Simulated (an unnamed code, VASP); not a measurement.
# LiF: VASP beside the unnamed code

INCAR

```
PREC = Accurate
ENCUT = 750
EDIFF = 1E-6
ISMEAR = 0
SIGMA = 0.02
LREAL = F
LASPH = T
NELM = 120
ALGO = Normal
ISIF = 2
LWAVE = F
LCHARG = F
GGA = PS
NBANDS = 12
GGA_COMPAT = F
```

KPOINTS

```
regular mesh
0
Gamma
  10 10 10
```

POSCAR

```
LiF
1.0
    0.0000000000      2.0032854698      2.0032854698
    2.0032854698      0.0000000000      2.0032854698
    2.0032854698      2.0032854698      0.0000000000
Li F
1 1
Direct
    0.0000000000      0.0000000000      0.0000000000
    0.5000000000      0.5000000000      0.5000000000
```

Input for the unnamed code:

```yaml
crystal:
  lattice:
    - [0.0, 2.0032854698, 2.0032854698]
    - [2.0032854698, 0.0, 2.0032854698]
    - [2.0032854698, 2.0032854698, 0.0]
  atoms:
    - { symbol: Li, position: [0.0, 0.0, 0.0] }
    - { symbol: F, position: [0.5, 0.5, 0.5] }
basis:
  ecutwfc: 600.0
kpoints:
  mp_grid: { grid: [10, 10, 10] }
hamiltonian:
  xc: pbesol
  pseudopotentials: { kind: paw, paw: { folder: soft_1 } }
scf:
  occupations: { method: gaussian, width: 0.02 }
output:
  forces: true
  stress: true
  eigenvalues: true
```

Alike in both runs: task single point; functional PBEsol; k mesh 10 × 10 × 10; occupations gaussian, width 0.02 eV; no spin polarisation.

|  | VASP | unnamed code |
| --- | --- | --- |
| version | VASP 6.6.1 | unnamed code |
| potentials or method | VASP PAW PBE potentials, release 64 (Li_sv, F) | scalar-relativistic, plane waves, PAW |
| plane-wave cutoff (eV) | 750 | 600 |
| valence electrons in the cell | 10 | 10 |

|  | VASP | unnamed code | unnamed code less VASP |
| --- | --- | --- | --- |
| gap on the k mesh at the Fermi level (eV) | 9.05 | 9.06 | +0.008 |
| least direct gap on the mesh (eV) | 9.05 | 9.06 | +0.008 |
| pressure (GPa) | -0.3 | 0.0 | +0.29 |

VASP's potentials were made for PBE, not for PBEsol, and the unnamed code warns of the same on its side.

Time and hardware:

- unnamed code: 0.56 s of wall time on 2 threads of an Arm Neoverse V1, started by `dft run input.yaml --threads 2 --pin off --max-ram 5120MiB --backend cpu --events-out ev --progress --plain --runs-dir out`.

Each run was timed once on a host shared with other jobs, which can slow it. A run may also have computed things that aren't shown. The unnamed code was a development build. These times show the scale of the cost.
